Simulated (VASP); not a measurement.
Write the native input for VASP 6.6.1 that does the following.

```yaml
Task: single point
Functional: PBEsol
Potentials_or_basis: VASP PAW PBE potentials, release 64 (Mg, O)
Cutoff: 520 eV
k_mesh: 10 × 10 × 10
Occupations: gaussian, width 0.1 eV
Spin: no spin polarisation
Dipole_correction: no
Further_INCAR_settings: ALGO = Normal; EDIFF = 1e-06; NBANDS = 11
```

The structure of MgO lies in POSCAR:

```
MgO
1.0
    0.0000000000      2.1074818667      2.1074818667
    2.1074818667      0.0000000000      2.1074818667
    2.1074818667      2.1074818667      0.0000000000
Mg O
1 1
Direct
    0.0000000000      0.0000000000      0.0000000000
    0.5000000000      0.5000000000      0.5000000000
```

The input as run:

INCAR

```
SYSTEM = MgO
PREC = Accurate
ENCUT = 520
EDIFF = 1E-6
ISMEAR = 0
SIGMA = 0.1
LREAL = .False.
LASPH = .True.
NELM = 100
ALGO = Normal
ISIF = 2
LWAVE = .False.
LCHARG = .False.
GGA = PS
NBANDS = 11
```

KPOINTS

```
regular mesh
0
Gamma
  10 10 10
  0 0 0
```

Potentials or basis: VASP PAW PBE potentials, release 64 (Mg, O).

The run is started by

```sh
$ cat potpaw_PBE.64/Mg/POTCAR potpaw_PBE.64/O/POTCAR > POTCAR
$ mpirun -np 1 vasp_std > vasp.out
```

Results of the run:

```
Pressure               : -0.6 GPa
Band gap on the k mesh : 4.61 eV
```

Caveat: the PAW data sets were made with another functional, which shifts forces and pressure a little.

It took 9.9 s on 1 thread of Intel(R) Xeon(R) Platinum 8375C CPU @ 2.90GHz (Ice Lake), with other jobs on the host, peak memory 0.14 GiB.
